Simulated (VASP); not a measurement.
# NbB3 (Pm-3m) in VASP: a series of runs

Runs on NbB3. Level: PBE. Tasks: single point, relaxation of cell and atoms.

Everything below comes from runs of VASP 6.6.1. Logs are shortened: lines on timing, memory, paths and dates and some standing lists are left out, and cuts for length are marked.

## Step 1: The cell of the first run

The structure is cubic, space group Pm-3m (No. 221). The conventional cell has a = 3.546 Å, b = 3.546 Å, c = 3.546 Å, α = 90.00°, β = 90.00°, γ = 90.00°. Nb (site symmetry m-3m) has 6 B at 1.77 Å within 2.4 Å. Within 2.4 Å of B (site symmetry 4/mmm) lie 2 Nb at 1.77 Å.

## Step 2: Single point, PBE

Contents of INCAR:

```
PREC = Accurate
ENCUT = 500
EDIFF = 1E-6
ISMEAR = 0
SIGMA = 0.1
LREAL = F
LASPH = T
NELM = 120
ALGO = Normal
ISIF = 2
LWAVE = F
LCHARG = T
GGA = PE
LELF = T
LVHAR = T
NBANDS = 19
GGA_COMPAT = F
```

Contents of KPOINTS:

```
Automatic mesh
0
Gamma
  6 6 6
```

Contents of POSCAR:

```
NbB3
1.0
    3.5456298532      0.0000000000      0.0000000000
    0.0000000000      3.5456298532      0.0000000000
    0.0000000000      0.0000000000      3.5456298532
Nb B
1 3
Direct
    0.0000000000      0.0000000000      0.0000000000
    0.5000000000      0.0000000000      0.0000000000
    0.0000000000      0.5000000000      0.0000000000
    0.0000000000      0.0000000000      0.5000000000
```

Potentials or basis: VASP PAW PBE potentials, release 64 (Nb_sv, B).

Command:

```sh
> cat potpaw_PBE.64/Nb_sv/POTCAR potpaw_PBE.64/B/POTCAR > POTCAR
> mpirun -np 1 vasp_std > vasp.out
```

OUTCAR:

```text
PREC = Accurate
   ENCUT = 500
   EDIFF = 1E-6
   ISMEAR = 0
   LREAL = F
   LASPH = T
   NELM = 120
   ISIF = 2
   GGA = PE

 ion  position               nearest neighbor table
   1  0.000  0.000  0.000-   2 1.77   3 1.77   4 1.77   4 1.77   3 1.77   2 1.77
   2  0.500  0.000  0.000-   1 1.77   1 1.77
   3  0.000  0.500  0.000-   1 1.77   1 1.77
   4  0.000  0.000  0.500-   1 1.77   1 1.77

  LATTYP: Found a simple cubic cell.
 ALAT       =     3.5456298532

  Lattice vectors:

 A1 = (   3.5456298532,   0.0000000000,   0.0000000000)
 A2 = (   0.0000000000,   3.5456298532,   0.0000000000)
 A3 = (   0.0000000000,   0.0000000000,   3.5456298532)

Analysis of symmetry for initial positions (statically):
=====================================================================
 Subroutine PRICEL returns:
 Original cell was already a primitive cell.

 Routine SETGRP: Setting up the symmetry group for a
 simple cubic supercell.

 Subroutine GETGRP returns: Found 48 space group operations
 (whereof 48 operations were pure point group operations)
 out of a pool of 48 trial point group operations.

The static configuration has the point symmetry O_h .

Analysis of symmetry for dynamics (positions and initial velocities):
=====================================================================
 Subroutine PRICEL returns:
 Original cell was already a primitive cell.

 Routine SETGRP: Setting up the symmetry group for a
 simple cubic supercell.

 Subroutine GETGRP returns: Found 48 space group operations
 (whereof 48 operations were pure point group operations)
 out of a pool of 48 trial point group operations.

The dynamic configuration has the point symmetry O_h .

 Subroutine INISYM returns: Found 48 space group operations
 (whereof 48 operations are pure point group operations),
 and found     1 'primitive' translations

----------------------------------------------------------------------------------------

                                     Primitive cell

  volume of cell :      44.5739

  direct lattice vectors                    reciprocal lattice vectors
     3.545629853  0.000000000  0.000000000     0.282037336  0.000000000  0.000000000
     0.000000000  3.545629853  0.000000000     0.000000000  0.282037336  0.000000000
[... 82 lines left out ...]
   ENCUT  =  500.0 eV  36.75 Ry    6.06 a.u.   6.46  6.46  6.46*2*pi/ulx,y,z
   NELM   =    120;   NELMIN=  2; NELMDL= -5     # of ELM steps
   EDIFF  = 0.1E-05   stopping-criterion for ELM
   LREAL  =      F    real-space projection
   EDIFFG = 0.1E-04   stopping-criterion for IOM
   NSW    =      0    number of steps for IOM
   IBRION =     -1    ionic relax: 0-MD 1-quasi-New 2-CG
   NFREE  =      0    steps in history (QN), initial steepest desc. (CG)
   ISIF   =      2    stress and relaxation
   ISYM   =      2    0-nonsym 1-usesym 2-fastsym
   POTIM  = 0.5000    time-step for ionic-motion
   TEBEG  =    0.0;   TEEND  =   0.0 temperature during run
   PSTRESS=    0.0 pullay stress
   NELECT =      22.0000    total number of electrons
   NUPDOWN=      -1.0000    fix difference up-down
   EMIN   =  10.00;   EMAX   =-10.00  energy-range for DOS
   EFERMI =   0.00;   METHOD = LEGACY
   ISMEAR =     0;   SIGMA  =   0.10  broadening in eV -4-tet -1-fermi 0-gaus
   EFERMI_NEDOS =   21; number of points for ismear=-14 and -15
   IALGO  =     38    algorithm
   IMIX   =      4    mixing-type and parameters
     AMIX     =   0.40;   BMIX     =  1.00
     AMIX_MAG =   1.60;   BMIX_MAG =  1.00
  volume/ion in A,a.u.               =      11.14        75.20
  Fermi-wavevector in a.u.,A,eV,Ry     =   1.293766  2.444863 22.773839  1.673830
  Thomas-Fermi vector in A             =   2.425391
   LORBIT       =      0    0 simple, 1 ext, 2 COOP (PROOUT), +10 PAW based schemes
   GGA     = PE    functional components
   LHFCALC =     F    Hartree Fock is set to
   AEXX    =    0.0000 exact exchange contribution
   IVDW    =     0    specifies the selected vdW correction
   LEPSILON=     F    determine dielectric tensor
   LRPA    =     F    only Hartree local field effects (RPA)
 non-spin polarized calculation
 Gauss-broadening in eV      SIGMA  =   0.10
  energy-cutoff  :      500.00
  volume of cell :       44.57
 maximum number of plane-waves:      1149
 NGX is ok and might be reduce to    28

 number of electron      21.9999997 magnetization

 Free energy of the ion-electron system (eV)
  ---------------------------------------------------
  ext. energy  EPLUGINS =         0.00000000
  ---------------------------------------------------
  free energy    TOTEN  =       -14.26212918 eV

  energy without entropy =      -14.25723797  energy(sigma->0) =      -14.25968357

 E-fermi :   5.9294     XC(G=0): -10.9400

 val. band max:        5.6829457248   @ k =   0.1667   0.0000   0.0000
 cond. band min:       5.9603336770   @ k =   0.3333   0.3333   0.3333
 fundamental gap:      0.2773879522
 Fermi energy:         5.9294265081

 k-point     1 :       0.0000    0.0000    0.0000
  band No.  band energies     occupation
      1     -46.9795      2.00000
      2     -24.0458      2.00000
      3     -24.0458      2.00000
      4     -24.0458      2.00000
      5      -3.3702      2.00000
      6      -0.4085      2.00000
[... 417 lines left out ...]
      6       0.2490      2.00000
[... 11 lines left out ...]
     18      15.3280      0.00000
     19      15.3280      0.00000

------------------------ aborting loop because EDIFF is reached ----------------------------------------

  FORCE on cell =-STRESS in cart. coord.  units (eV):
  Direction    XX          YY          ZZ          XY          YZ          ZX
  --------------------------------------------------------------------------------------
  -------------------------------------------------------------------------------------
  Total       26.3455997     26.3455997     26.3455997      0.0000000     -0.0000000      0.0000000
  in kB      946.9749370    946.9749370    946.9749370      0.0000000     -0.0000000      0.0000000
  external PRESSURE =     946.9749370 kB  Pullay stress =       0.0000000 kB

 VOLUME and BASIS-vectors are now :
 -----------------------------------------------------------------------------
  energy-cutoff  :      500.00
  volume of cell :       44.57
      direct lattice vectors                 reciprocal lattice vectors
     3.545629853  0.000000000  0.000000000     0.282037336  0.000000000  0.000000000
     0.000000000  3.545629853  0.000000000     0.000000000  0.282037336  0.000000000
     0.000000000  0.000000000  3.545629853     0.000000000  0.000000000  0.282037336

 POSITION                                       TOTAL-FORCE (eV/Angst)
 -----------------------------------------------------------------------------------
      0.00000      0.00000      0.00000         0.000000      0.000000      0.000000
      1.77281      0.00000      0.00000         0.000000      0.000000      0.000000
      0.00000      1.77281      0.00000         0.000000      0.000000      0.000000
      0.00000      0.00000      1.77281         0.000000      0.000000      0.000000
 -----------------------------------------------------------------------------------
    total drift:                               -0.000000     -0.000000     -0.000000

  FREE ENERGIE OF THE ION-ELECTRON SYSTEM (eV)
  ---------------------------------------------------
  free  energy   TOTEN  =       -14.2621291753 eV

  energy  without entropy=      -14.2572379718  energy(sigma->0) =      -14.25968357
```

OSZICAR:

```text
N       E                     dE             d eps       ncg     rms          rms(c)
DAV:   1     0.187789324481E+03    0.18779E+03   -0.11295E+04   760   0.109E+03
DAV:   2    -0.439636944742E+01   -0.19219E+03   -0.18315E+03   939   0.362E+02
DAV:   3    -0.146126315875E+02   -0.10216E+02   -0.99416E+01  1149   0.730E+01
DAV:   4    -0.150455246013E+02   -0.43289E+00   -0.43166E+00  1077   0.131E+01
DAV:   5    -0.150555170208E+02   -0.99924E-02   -0.99888E-02  1104   0.194E+00    0.289E+01
DAV:   6    -0.144244025178E+02    0.63111E+00   -0.60393E-01   874   0.404E+00    0.169E+01
DAV:   7    -0.142512705101E+02    0.17313E+00   -0.86535E-01  1006   0.634E+00    0.197E+00
DAV:   8    -0.142563879786E+02   -0.51175E-02   -0.53379E-02  1023   0.159E+00    0.992E-01
DAV:   9    -0.142625897020E+02   -0.62017E-02   -0.24969E-02   863   0.168E+00    0.479E-01
DAV:  10    -0.142620369594E+02    0.55274E-03   -0.23438E-03   879   0.489E-01    0.856E-02
DAV:  11    -0.142621229832E+02   -0.86024E-04   -0.33099E-04   895   0.114E-01    0.328E-02
DAV:  12    -0.142621291405E+02   -0.61573E-05   -0.34350E-05  1244   0.434E-02    0.143E-02
DAV:  13    -0.142621291753E+02   -0.34747E-07   -0.11403E-06   657   0.977E-03
   1 F= -.14262129E+02 E0= -.14259684E+02  d E =-.489120E-02
```

Wall time 22 s (1 thread of Intel Xeon (Emerald Rapids), shared host); peak memory 0.16 GiB.

What came out:

```yaml
Free_energy: -14.2621 eV
Pressure: 94.7 GPa
Band_gap_on_the_k_mesh: zero (bands 11 and 12 overlap by 3.68 eV)
```

Levels at points of the mesh, in eV from the Fermi level:
| k point | band 8 | band 9 | band 10 | band 11 | band 12 | band 13 | band 14 | band 15 |
| --- | --- | --- | --- | --- | --- | --- | --- | --- |
| (0.00, 0.00, 0.00) | 0.46 | 0.46 | 0.46 | 1.21 | 1.21 | 1.21 | 3.44 | 3.44 |
| (0.50, 0.00, 0.00) | -3.46 | -2.63 | -2.63 | 1.37 | 1.54 | 1.89 | 1.89 | 3.76 |
| (0.50, 0.50, 0.00) | -3.55 | -3.55 | -2.40 | -2.40 | -2.31 | 3.27 | 3.27 | 6.61 |
| (0.50, 0.50, 0.50) | -4.10 | -4.10 | -1.54 | -1.54 | -1.54 | -0.71 | 5.36 | 7.60 |

Caveat: the cell stands under pressure.

## Step 3: Relaxation of cell and atoms, PBE

Contents of INCAR:

```
SYSTEM = NbB3
ALGO = Normal
EDIFF = 1E-7
EDIFFG = -0.04
ENCUT = 500
GGA = PE
GGA_COMPAT = .False.
IBRION = 2
ISIF = 3
ISMEAR = 0
LASPH = .True.
LCHARG = .False.
LREAL = .False.
LWAVE = .False.
NELM = 120
NELMIN = 4
NSW = 90
PREC = Accurate
SIGMA = 0.1
```

Contents of KPOINTS:

```
k-points
0
Gamma
  6 6 6
  0 0 0
```

POSCAR is that of step 2.

Potentials or basis: VASP PAW PBE potentials, release 64 (Nb_sv, B).

Command:

```sh
> cat potpaw_PBE.64/Nb_sv/POTCAR potpaw_PBE.64/B/POTCAR > POTCAR
> mpirun -np 1 vasp_std > vasp.out
```

Wall time 1.7 min (1 thread of Intel Xeon 8481C, shared host); peak memory 0.16 GiB.

Results (log left out):

```yaml
Free_energy: -21.4818 eV
Relaxed_volume: 20.41 Å³/atom
Relaxed_cell: a = 4.338 Å, b = 4.338 Å, c = 4.338 Å, α = 90.00°, β = 90.00°, γ = 90.00°
Space_group_after_relaxing_to_0.1_Å: Pm-3m (No. 221)
Energy_gained_by_relaxing: 1804.9 meV/atom
Ionic_steps: 4
Pressure_after_relaxing: -0.2 GPa
Band_gap_on_the_k_mesh: zero (bands 11 and 12 overlap by 3.67 eV)
```

The path:
```
step  energy change (eV)  largest force (eV/Å)  pressure (GPa)  volume (Å³)
   1              0.0000                0.0000           94.70        44.57
   2             -6.4369                0.0000          -10.34       102.00
   3             -7.2139                0.0000            1.25        79.85
   4             -7.2196                0.0000           -0.21        81.62
```

Final structure:
```
Nb B
1.0
     4.33785    0.00000    0.00000
     0.00000    4.33785    0.00000
     0.00000    0.00000    4.33785
Nb B
1 3
Direct
  0.00000 0.00000 0.00000
  0.50000 0.00000 0.00000
  0.00000 0.50000 0.00000
  0.00000 0.00000 0.50000
```

Levels at points of the mesh, in eV from the Fermi level:
```tsv
k point	band 8	band 9	band 10	band 11	band 12	band 13	band 14	band 15
(0.00, 0.00, 0.00)	0.38	0.38	0.38	1.84	1.84	1.84	3.36	3.36
(0.50, 0.00, 0.00)	-1.89	-0.29	-0.29	1.20	1.20	1.90	2.32	2.51
(0.50, 0.50, 0.00)	-2.21	-1.91	-1.86	-0.20	-0.20	2.47	2.56	2.56
(0.50, 0.50, 0.50)	-2.04	-2.04	-2.04	-2.00	-1.83	-1.83	5.46	6.26
```

Caveat: the volume moved by over 15 % at a fixed basis, so the end points are rough.

## Step 4: Single point, PBE

This run uses another cell than the first one, of 20.40 Å³/atom.

Contents of INCAR:

```
SYSTEM = NbB3
ALGO     = Normal         ! electronic algorithm
EDIFF    = 1E-6           ! SCF threshold, eV
ENCUT    = 500            ! plane-wave cutoff, eV
GGA      = PE             ! functional
GGA_COMPAT= .FALSE.      
ISIF     = 2              ! what is computed and relaxed
ISMEAR   = 0              ! smearing method
LASPH    = .TRUE.         ! aspherical terms in the spheres
LCHARG   = .FALSE.        ! write CHGCAR
LREAL    = .FALSE.        ! projectors in reciprocal space
LWAVE    = .FALSE.        ! write WAVECAR
NBANDS   = 19             ! bands
NELM     = 120            ! most SCF steps
PREC     = Accurate       ! precision mode
SIGMA    = 0.1            ! smearing width, eV
```

Contents of KPOINTS:

```
k-points
0
G
  6 6 6
  0 0 0
```

Contents of POSCAR:

```
NbB3
1.0
    4.3375207602      0.0000000000      0.0000000000
    0.0000000000      4.3375207602      0.0000000000
    0.0000000000      0.0000000000      4.3375207602
Nb B
1 3
Direct
    0.0000000000      0.0000000000      0.0000000000
    0.5000000000      0.0000000000      0.0000000000
    0.0000000000      0.5000000000      0.0000000000
    0.0000000000      0.0000000000      0.5000000000
```

Command:

```sh
> cat potpaw_PBE.64/Nb_sv/POTCAR potpaw_PBE.64/B/POTCAR > POTCAR
> mpirun -np 1 vasp_std > vasp.out
```

Run time: 25 s. Hardware: 1 thread of Intel Xeon 8481C, shared host; peak memory 0.18 GiB.

The run converged. Its results:

| Property | Result |
| --- | --- |
| Free energy | -21.5591 eV |
| Pressure | 0.1 GPa |
| Band gap on the k mesh | zero (bands 11 and 12 overlap by 3.68 eV) |

Levels at points of the mesh, in eV from the Fermi level:
```tsv
k point	band 7	band 8	band 9	band 10	band 11	band 12	band 13	band 14	band 15	band 16
(0.00, 0.00, 0.00)	-4.72	0.38	0.38	0.38	1.84	1.84	1.84	3.36	3.36	3.36
(0.50, 0.00, 0.00)	-4.34	-1.90	-0.29	-0.29	1.20	1.20	1.90	2.32	2.50	4.27
(0.50, 0.50, 0.00)	-3.89	-2.21	-1.92	-1.86	-0.20	-0.20	2.47	2.56	2.56	5.42
(0.50, 0.50, 0.50)	-3.45	-2.04	-2.04	-2.04	-2.04	-1.83	-1.83	5.46	5.46	5.46
```

## Step 5: The runs side by side

| task | cell | gap on the mesh (eV) | pressure (GPa) |
| --- | --- | --- | --- |
| single point | a = 3.546 Å, 4 atoms | none | 94.7 |
| relaxation of cell and atoms | relaxed from a = 3.546 Å, 4 atoms | none | -0.2 |
| single point | a = 4.338 Å, 4 atoms | none | 0.1 |

Alike in all rows: level PBE; potentials or basis VASP PAW PBE potentials, release 64 (Nb_sv, B); no spin polarisation; k mesh 6 × 6 × 6; cutoff (eV) 500; smearing gaussian 0.1 eV.

Caveats: the cell stands under pressure (at least some runs); the volume moved by over 15 % at a fixed basis, so the end points are rough (at least some runs).

Absolute energies hang on the potentials; compare differences alone.

The gap in the log of VASP goes by the Fermi energy; the results here count the filled bands.